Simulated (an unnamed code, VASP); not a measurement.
## H in VASP and in the unnamed code

The input INCAR:

```
PREC = Accurate ; ENCUT = 520
EDIFF = 1E-6 ; ISMEAR = 0
SIGMA = 0.05 ; LREAL = F
LASPH = T ; NELM = 150
ALGO = Normal ; ISIF = 2
LWAVE = F ; LCHARG = T
ISPIN = 2 ; MAGMOM = 1.05 1.05
LORBIT = 11 ; GGA = PE
LELF = T ; LVHAR = T
NBANDS = 12
```

File KPOINTS:

```
regular mesh
0
Gamma
  6 6 6
```

The input POSCAR:

```
H
1.0
    5.5656000000      0.0000000000      0.0000000000
   -2.7828000000      4.8199509873      0.0000000000
    0.0000000000      0.0000000000      4.4946000000
H
2
Direct
    0.3333333333      0.6666666667      0.2500000000
    0.6666666667      0.3333333333      0.7500000000
```

Input for the unnamed code:

```yaml
crystal:
  lattice:
    - [5.5656, 0.0, 0.0]
    - [-2.7828, 4.8199509873, 0.0]
    - [0.0, 0.0, 4.4946]
  atoms:
    - { symbol: H, position: [0.3333333333, 0.6666666667, 0.25], spin: 1.05 }
    - { symbol: H, position: [0.6666666667, 0.3333333333, 0.75], spin: 1.05 }
basis:
  ecutwfc: 520.0
kpoints:
  mp_grid: { grid: [6, 6, 6] }
hamiltonian:
  xc: pbe
scf:
  occupations: { method: gaussian, width: 0.05 }
output:
  forces: true
  stress: true
  eigenvalues: true
  populations: true
magnetization:
  spin_polarized: true
```

Alike in both runs: task single point; functional PBE; k mesh 6 × 6 × 6; occupations gaussian, width 0.05 eV; collinear spin.

```csv
,VASP,unnamed code
version,VASP 6.6.1,unnamed code
potentials or method,"VASP PAW PBE potentials, release 64 (H)","scalar-relativistic, plane waves, PAW"
plane-wave cutoff (eV),520,520
valence electrons in the cell,2,2
```

The unnamed code gave:

- gap on the k mesh at the Fermi level (eV): 6.84
- least direct gap on the mesh (eV): 7.22
- pressure (GPa): 0.0
- net moment per atom (μB): 1.00
- size of the moment on the site where the two differ most (μB): 0.96

Estimate VASP's values.

gap on the k mesh at the Fermi level (eV): 6.84; least direct gap on the mesh (eV): 7.21; pressure (GPa): 0.0; net moment per atom (μB): 1.00; size of the moment on the site where the two differ most (μB): 0.38.

Site moments also hang on the region over which each program counts them. The unnamed code's warnings: nearly empty spin channel levels not settled, published levels not confirmed.

How long it took:

- unnamed code: 13 s of wall time on 1 thread of an Arm Neoverse V1, started by `dft run input.yaml --threads 1 --pin off --max-ram 2048MiB --backend cpu --events-out ev --progress --plain --runs-dir out`.

Each run was timed once on a host shared with other jobs, which can slow it. A time includes anything else that the run computed. The unnamed code was a development build. These times show the scale of the cost.
